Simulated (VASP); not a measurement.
# LiSi16 (a cell with a defect) in VASP: relaxation of the atoms with PBEsol

Aim: the relaxation of the atoms of LiSi16 (a cell with a defect) with PBEsol.

Everything below comes from runs of VASP 6.6.1. Logs are shortened: lines on timing, memory, paths and dates and some standing lists are left out, and cuts for length are marked.

### Step 1. The cell of the first run

The cell holds a defect, 17 atoms: a = 7.679 Å, b = 7.679 Å, c = 7.679 Å, α = 60.00°, β = 60.00°, γ = 60.00°.

### Step 2. Relaxation of the atoms, PBEsol, collinear spin

The input, INCAR:

```
  PREC = Accurate
  ENCUT = 520
  EDIFF = 1E-7
  ISMEAR = -1
  SIGMA = 0.05
  LREAL = Auto
  LASPH = True
  NELM = 150
  ALGO = Normal
  ISIF = 2
  LWAVE = False
  LCHARG = False
  ISPIN = 2
  MAGMOM = 0 0 0 0 0 0 0 0 0 0 0 0 0 0 0 0 1
  LORBIT = 11
  GGA = PS
  IBRION = 2
  NSW = 45
  EDIFFG = -0.08
  KPAR = 2
```

The input, KPOINTS:

```
regular mesh
0
Gamma
  2 2 2
```

The input, POSCAR:

```
LiSi16
1.0
    0.0000000000      5.4300000000      5.4300000000
    5.4300000000      0.0000000000      5.4300000000
    5.4300000000      5.4300000000      0.0000000000
Si Li
16 1
Direct
    0.0000000000      0.0000000000      0.0000000000
    0.1250000000      0.1250000000      0.1250000000
    0.0000000000      0.0000000000      0.5000000000
    0.1250000000      0.1250000000      0.6250000000
    0.0000000000      0.5000000000      0.0000000000
    0.1250000000      0.6250000000      0.1250000000
    0.0000000000      0.5000000000      0.5000000000
    0.1250000000      0.6250000000      0.6250000000
    0.5000000000      0.0000000000      0.0000000000
    0.6250000000      0.1250000000      0.1250000000
    0.5000000000      0.0000000000      0.5000000000
    0.6250000000      0.1250000000      0.6250000000
    0.5000000000      0.5000000000      0.0000000000
    0.6250000000      0.6250000000      0.1250000000
    0.5000000000      0.5000000000      0.5000000000
    0.6250000000      0.6250000000      0.6250000000
    0.3661988000      0.3774692000      0.3855525000
```

Potentials or basis: VASP PAW PBE potentials, release 64 (Si, Li_sv).

Launch:

```
cat potpaw_PBE.64/Si/POTCAR potpaw_PBE.64/Li_sv/POTCAR > POTCAR
mpirun -np 4 vasp_std > vasp.out
```

OUTCAR:

```text
PREC = Accurate
   ENCUT = 520
   EDIFF = 1E-7
   ISMEAR = -1
   LREAL = Auto
   LASPH = True
   NELM = 150
   ISIF = 2
   ISPIN = 2
   LORBIT = 11
   GGA = PS
   IBRION = 2
   NSW = 45
   EDIFFG = -0.08

 ion  position               nearest neighbor table
   1  0.000  0.000  0.000-   2 2.35   4 2.35   6 2.35  10 2.35
   2  0.125  0.125  0.125-   1 2.35   3 2.35   5 2.35   9 2.35
   3  0.000  0.000  0.500-   2 2.35   4 2.35   8 2.35  12 2.35
   4  0.125  0.125  0.625-   1 2.35   3 2.35   7 2.35  11 2.35  17 2.68
   5  0.000  0.500  0.000-   2 2.35   6 2.35   8 2.35  14 2.35
   6  0.125  0.625  0.125-   1 2.35   5 2.35   7 2.35  13 2.35  17 2.73
   7  0.000  0.500  0.500-  17 2.30   6 2.35   8 2.35  16 2.35   4 2.35
   8  0.125  0.625  0.625-   3 2.35   5 2.35   7 2.35  15 2.35  17 2.64
   9  0.500  0.000  0.000-   2 2.35  10 2.35  12 2.35  14 2.35
  10  0.625  0.125  0.125-   1 2.35   9 2.35  11 2.35  13 2.35  17 2.79
  11  0.500  0.000  0.500-   4 2.35  10 2.35  12 2.35  16 2.35  17 2.37
  12  0.625  0.125  0.625-   3 2.35   9 2.35  11 2.35  15 2.35  17 2.71
  13  0.500  0.500  0.000-   6 2.35  10 2.35  14 2.35  16 2.35  17 2.42
  14  0.625  0.625  0.125-   5 2.35   9 2.35  13 2.35  15 2.35  17 2.75
  15  0.500  0.500  0.500-  17 2.33  12 2.35  14 2.35  16 2.35   8 2.35
  16  0.625  0.625  0.625-   7 2.35  11 2.35  13 2.35  15 2.35
  17  0.366  0.377  0.386-   7 2.30  15 2.33  11 2.37  13 2.42   8 2.64   4 2.68  12 2.71   6 2.73
                            14 2.75  10 2.79

  LATTYP: Found a face centered cubic cell.
 ALAT       =    10.8600000000

  Lattice vectors:

 A1 = (   0.0000000000,   5.4300000000,   5.4300000000)
 A2 = (   5.4300000000,   0.0000000000,   5.4300000000)
 A3 = (   5.4300000000,   5.4300000000,   0.0000000000)

Analysis of symmetry for initial positions (statically):
=====================================================================
 Subroutine PRICEL returns:
 Original cell was already a primitive cell.

 Routine SETGRP: Setting up the symmetry group for a
 face centered cubic supercell.

 Subroutine GETGRP returns: Found  1 space group operations
 (whereof  1 operations were pure point group operations)
 out of a pool of 48 trial point group operations.

The static configuration has the point symmetry C_1 .

Analysis of symmetry for dynamics (positions and initial velocities):
=====================================================================
 Subroutine PRICEL returns:
 Original cell was already a primitive cell.

 Routine SETGRP: Setting up the symmetry group for a
 face centered cubic supercell.

 Subroutine GETGRP returns: Found  1 space group operations
 (whereof  1 operations were pure point group operations)
 out of a pool of 48 trial point group operations.

The dynamic configuration has the point symmetry C_1 .

Analysis of structural, dynamic, and magnetic symmetry:
=====================================================================
 Subroutine PRICEL returns:
 Original cell was already a primitive cell.

 Routine SETGRP: Setting up the symmetry group for a
 face centered cubic supercell.

 Subroutine GETGRP returns: Found  1 space group operations
 (whereof  1 operations were pure point group operations)
 out of a pool of 48 trial point group operations.

The overall configuration has the point symmetry C_1 .

 Subroutine INISYM returns: Found  1 space group operations
 (whereof  1 operations are pure point group operations),
 and found     1 'primitive' translations

----------------------------------------------------------------------------------------

                                     Primitive cell

  volume of cell :     320.2060

  direct lattice vectors                    reciprocal lattice vectors
     0.000000000  5.430000000  5.430000000    -0.092081031  0.092081031  0.092081031
     5.430000000  0.000000000  5.430000000     0.092081031 -0.092081031  0.092081031
     5.430000000  5.430000000  0.000000000     0.092081031  0.092081031 -0.092081031

  length of vectors
     7.679179644  7.679179644  7.679179644     0.159489025  0.159489025  0.159489025

  position of ions in fractional coordinates (direct lattice)
     0.000000000  0.000000000  0.000000000
     0.125000000  0.125000000  0.125000000
     0.000000000  0.000000000  0.500000000
     0.125000000  0.125000000  0.625000000
     0.000000000  0.500000000  0.000000000
     0.125000000  0.625000000  0.125000000
[... 9 lines left out ...]
     0.625000000  0.625000000  0.625000000
     0.366198800  0.377469200  0.385552500

  ion indices of the primitive-cell ions
   primitive index   ion index
                 1           1
                 2           2
                 3           3
                 4           4
                 5           5
                 6           6
[... 9 lines left out ...]
                16          16
                17          17

----------------------------------------------------------------------------------------

 KPOINTS: regular mesh

Automatic generation of k-mesh.
 Grid dimensions read from file:
 generate k-points for:    2    2    2

 Generating k-lattice:

  Cartesian coordinates                     Fractional coordinates (reciprocal lattice)
    -0.046040516  0.046040516  0.046040516     0.500000000  0.000000000  0.000000000
     0.046040516 -0.046040516  0.046040516     0.000000000  0.500000000  0.000000000
     0.046040516  0.046040516 -0.046040516     0.000000000  0.000000000  0.500000000

  Length of vectors
     0.079744512  0.079744512  0.079744512

  Shift w.r.t. Gamma in fractional coordinates (k-lattice)
     0.000000000  0.000000000  0.000000000

 Subroutine IBZKPT returns following result:
 ===========================================

 Found      8 irreducible k-points:

 Following reciprocal coordinates:
            Coordinates               Weight
  0.000000  0.000000  0.000000      1.000000
  0.500000  0.000000  0.000000      1.000000
  0.000000  0.500000  0.000000      1.000000
  0.000000  0.000000  0.500000      1.000000
  0.500000  0.500000  0.500000      1.000000
  0.500000  0.500000  0.000000      1.000000
  0.000000  0.500000  0.500000      1.000000
  0.500000  0.000000  0.500000      1.000000
   k-points           NKPTS =      8   k-points in BZ     NKDIM =      8   number of bands    NBANDS=     44
   number of dos      NEDOS =    301   number of ions     NIONS =     17
   total plane-waves  NPLWV = 216000
   dimension x,y,z NGX =    60 NGY =   60 NGZ =   60
   dimension x,y,z NGXF=   120 NGYF=  120 NGZF=  120
   ions per type =              16   1
   NGX,Y,Z   is equivalent  to a cutoff of  12.99, 12.99, 12.99 a.u.
   NGXF,Y,Z  is equivalent  to a cutoff of  25.98, 25.98, 25.98 a.u.
 SYSTEM =  unknown system
   PREC   = accura    normal or accurate (medium, high low for compatibility)
   ISTART =      0    job   : 0-new  1-cont  2-samecut
   ICHARG =      2    charge: 1-file 2-atom 10-const
   ISPIN  =      2    spin polarized calculation?
   LNONCOLLINEAR =      F non collinear calculations
   LSORBIT =      F    spin-orbit coupling
   LASPH  =      T    aspherical Exc in radial PAW
   ENCUT  =  520.0 eV  38.22 Ry    6.18 a.u.  14.28 14.28 14.28*2*pi/ulx,y,z
   NELM   =    150;   NELMIN=  2; NELMDL= -5     # of ELM steps
   EDIFF  = 0.1E-06   stopping-criterion for ELM
   LREAL  =      T    real-space projection
   EDIFFG = -.8E-01   stopping-criterion for IOM
   NSW    =     45    number of steps for IOM
   IBRION =      2    ionic relax: 0-MD 1-quasi-New 2-CG
   NFREE  =      1    steps in history (QN), initial steepest desc. (CG)
   ISIF   =      2    stress and relaxation
   ISYM   =      2    0-nonsym 1-usesym 2-fastsym
   POTIM  = 0.5000    time-step for ionic-motion
   TEBEG  =    0.0;   TEEND  =   0.0 temperature during run
   PSTRESS=    0.0 pullay stress
   NELECT =      67.0000    total number of electrons
   NUPDOWN=      -1.0000    fix difference up-down
   EMIN   =  10.00;   EMAX   =-10.00  energy-range for DOS
   EFERMI =   0.00;   METHOD = LEGACY
   ISMEAR =    -1;   SIGMA  =   0.05  broadening in eV -4-tet -1-fermi 0-gaus
   EFERMI_NEDOS =   21; number of points for ismear=-14 and -15
   IALGO  =     38    algorithm
   IMIX   =      4    mixing-type and parameters
     AMIX     =   0.40;   BMIX     =  1.00
     AMIX_MAG =   1.60;   BMIX_MAG =  1.00
  volume/ion in A,a.u.               =      18.84       127.11
  Fermi-wavevector in a.u.,A,eV,Ry     =   0.971904  1.836632 12.852022  0.944597
  Thomas-Fermi vector in A             =   2.102159
   LORBIT       =     11    0 simple, 1 ext, 2 COOP (PROOUT), +10 PAW based schemes
   GGA     = PS    functional components
   LHFCALC =     F    Hartree Fock is set to
   AEXX    =    0.0000 exact exchange contribution
   IVDW    =     0    specifies the selected vdW correction
   LEPSILON=     F    determine dielectric tensor
   LRPA    =     F    only Hartree local field effects (RPA)
 conjugate gradient relaxation of ions
 spin polarized calculation
  energy-cutoff  :      520.00
  volume of cell :      320.21
 maximum number of plane-waves:      8646
 NGX is ok and might be reduce to    60

--------------------------------------- Ionic step        1  -------------------------------------------

 number of electron      67.0000004 magnetization      -0.0000145

 number of electron      67.0000004 magnetization       0.0000083

 Free energy of the ion-electron system (eV)
  ---------------------------------------------------
  ext. energy  EPLUGINS =         0.00000000
  ---------------------------------------------------
  free energy    TOTEN  =       -92.14082215 eV

  energy without entropy =      -92.10244879  energy(sigma->0) =      -92.12163547

------------------------ aborting loop because EDIFF is reached ----------------------------------------

  FORCE on cell =-STRESS in cart. coord.  units (eV):
  Direction    XX          YY          ZZ          XY          YZ          ZX
  --------------------------------------------------------------------------------------
  -------------------------------------------------------------------------------------
  Total        4.0371284      4.0144221      4.0179804     -0.1910856      0.3992132      0.0313693
  in kB       20.2001064     20.0864937     20.1042980     -0.9561127      1.9974962      0.1569588
  external PRESSURE =      20.1302994 kB  Pullay stress =       0.0000000 kB
[... 303 lines left out ...]
--------------------------------------- Ionic step        7  -------------------------------------------

 number of electron      67.0000001 magnetization      -0.0000010

 number of electron      67.0000001 magnetization       0.0000001

 Free energy of the ion-electron system (eV)
  ---------------------------------------------------
  ext. energy  EPLUGINS =         0.00000000
  ---------------------------------------------------
  free energy    TOTEN  =       -92.28377782 eV

  energy without entropy =      -92.25145820  energy(sigma->0) =      -92.26761801

 E-fermi :   6.5400     XC(G=0):  -9.6636

 val. band max:        6.5038955672   @ k =   0.0000   0.0000   0.0000
 cond. band min:       6.7064198399   @ k =   0.0000   0.0000   0.0000
 fundamental gap:      0.2025242727
 Fermi energy:         6.5400456940

 spin component 1

 k-point     1 :       0.0000    0.0000    0.0000
  band No.  band energies     occupation
      1     -39.8413      1.00000
      2      -6.0453      1.00000
      3      -3.7965      1.00000
      4      -3.7016      1.00000
      5      -3.7014      1.00000
      6      -3.7010      1.00000
[... 365 lines left out ...]
     43      10.0506      0.00000
     44      10.1232      0.00000
 Fermi energy:         6.5400456940

 spin component 2

 k-point     1 :       0.0000    0.0000    0.0000
  band No.  band energies     occupation
      1     -39.8413      1.00000
      2      -6.0453      1.00000
      3      -3.7965      1.00000
      4      -3.7016      1.00000
      5      -3.7014      1.00000
      6      -3.7010      1.00000
[... 409 lines left out ...]
  FREE ENERGIE OF THE ION-ELECTRON SYSTEM (eV)
  ---------------------------------------------------
  free  energy   TOTEN  =       -92.2837778229 eV

  energy  without entropy=      -92.2514582001  energy(sigma->0) =      -92.26761801

 reached required accuracy - stopping structural energy minimisation

 total charge

# of ion       s       p       d       tot
------------------------------------------
    1        0.742   0.952   0.000   1.695
    2        0.736   0.967   0.000   1.703
    3        0.742   0.952   0.000   1.695
    4        0.739   0.945   0.000   1.684
    5        0.742   0.952   0.000   1.695
    6        0.739   0.945   0.000   1.684
[... 9 lines left out ...]
   16        0.734   0.975   0.000   1.710
   17        2.028   0.101   0.000   2.129
--------------------------------------------------
tot         13.883  15.370   0.000  29.253

 magnetization (x)

# of ion       s       p       d       tot
------------------------------------------
    1        0.000   0.000   0.000   0.000
    2        0.000   0.000   0.000   0.000
    3       -0.000  -0.000   0.000  -0.000
    4        0.000   0.000   0.000   0.000
    5        0.000  -0.000   0.000  -0.000
    6       -0.000  -0.000   0.000  -0.000
[... 9 lines left out ...]
   16       -0.000   0.000   0.000   0.000
   17       -0.000  -0.000   0.000  -0.000
--------------------------------------------------
tot          0.000  -0.000   0.000  -0.000
```

Run time: 5.6 min. Hardware: 4 MPI ranks of Intel Xeon 6975P-C (Granite Rapids), shared host; peak memory 0.46 GiB.

What came out:

```
Free energy                                           : -92.2838 eV
Energy gained by relaxing                             : 8.4 meV/atom
Ionic steps                                           : 7
Largest force after relaxing                          : 0.057 eV/Å
Net moment                                            : 0.00 μB per cell
Valence electrons inside the program's atomic spheres : Si 1.70, 1.68, 1.71, 1.69 (each value once); Li 2.13
```

Forces in eV/Å, atoms in the order of the input:
```
Si  -0.027 -0.022 -0.016
Si  -0.008  0.001  0.004
Si   0.025  0.034 -0.031
Si   0.010 -0.011  0.014
Si   0.019 -0.029  0.032
Si   0.017  0.016 -0.017
Si   0.005  0.008 -0.001
Si  -0.008 -0.005 -0.004
Si  -0.022  0.014  0.018
Si   0.023  0.007 -0.006
Si  -0.013  0.026 -0.028
Si   0.005 -0.017  0.006
Si  -0.025 -0.031  0.029
Si   0.012  0.012 -0.020
Si   0.019  0.012  0.004
Si   0.018 -0.002 -0.008
Li  -0.049 -0.012  0.026
```

Step by step:
```csv
step,energy change (eV),largest force (eV/Å),pressure (GPa)
1,0.0000,1.1850,2.01
2,-0.1345,0.1777,1.87
3,-0.1372,0.1809,1.87
4,-0.1409,0.1458,1.87
5,-0.1410,0.1449,1.87
6,-0.1426,0.0917,1.87
7,-0.1430,0.0570,1.87
```

Final structure:
```
Si Li
1.0
     0.00000    5.43000    5.43000
     5.43000    0.00000    5.43000
     5.43000    5.43000    0.00000
Si Li
16 1
Direct
  0.00106 0.00118 0.00131
  0.12504 0.12500 0.12492
  0.00117 0.00139 0.49620
  0.12288 0.12350 0.62685
  0.00109 0.49635 0.00142
  0.12278 0.62674 0.12377
  0.99008 0.50334 0.50331
  0.12298 0.62687 0.62691
  0.49653 0.00115 0.00125
  0.62666 0.12314 0.12352
  0.50249 0.99238 0.50258
  0.62673 0.12341 0.62682
  0.50198 0.50208 0.99391
  0.62667 0.62673 0.12367
  0.50290 0.50304 0.50302
  0.62358 0.62540 0.62669
  0.37159 0.37578 0.37943
```

Levels at points of the mesh, in eV from the Fermi level:
Spin up:
```
           k point  band 31  band 32  band 33  band 34  band 35  band 36
(0.00, 0.00, 0.00)    -0.58    -0.58    -0.58    -0.10    -0.10    -0.09
(0.50, 0.00, 0.00)    -1.40    -1.32    -1.32     0.50     0.68     0.69
(0.00, 0.50, 0.00)    -1.39    -1.33    -1.32     0.51     0.68     0.69
(0.00, 0.00, 0.50)    -1.39    -1.33    -1.33     0.52     0.68     0.68
(0.50, 0.50, 0.50)    -1.39    -1.32    -1.32     0.50     0.68     0.69
(0.50, 0.50, 0.00)    -1.98    -1.89    -1.86     0.37     0.43     1.50
(0.00, 0.50, 0.50)    -1.97    -1.89    -1.86     0.37     0.43     1.50
(0.50, 0.00, 0.50)    -1.98    -1.89    -1.86     0.37     0.43     1.50
```
Spin down:
```tsv
k point	band 30	band 31	band 32	band 33	band 34	band 35	band 36	band 37
(0.00, 0.00, 0.00)	-1.70	-0.58	-0.58	-0.58	-0.10	-0.10	-0.09	-0.04
(0.50, 0.00, 0.00)	-1.40	-1.40	-1.32	-1.32	0.50	0.68	0.69	0.86
(0.00, 0.50, 0.00)	-1.40	-1.39	-1.33	-1.32	0.51	0.68	0.69	0.86
(0.00, 0.00, 0.50)	-1.39	-1.39	-1.33	-1.33	0.52	0.68	0.68	0.86
(0.50, 0.50, 0.50)	-1.40	-1.39	-1.32	-1.32	0.50	0.68	0.69	0.86
(0.50, 0.50, 0.00)	-1.98	-1.98	-1.89	-1.86	0.37	0.43	1.50	1.63
(0.00, 0.50, 0.50)	-1.98	-1.97	-1.89	-1.86	0.37	0.43	1.50	1.63
(0.50, 0.00, 0.50)	-1.98	-1.98	-1.89	-1.86	0.37	0.43	1.50	1.63
```

Caveat: the k points lie up to 0.50 Å⁻¹ apart; the cutoff is under 1.25 times the usual one of these potentials, so pressure, stress and relaxed cells hold a basis-set (Pulay) error; the PAW data sets were made with another functional, which shifts forces and pressure a little; the relaxation stopped at a loose force limit of 0.08 eV/Å, so its end isn't a converged minimum.
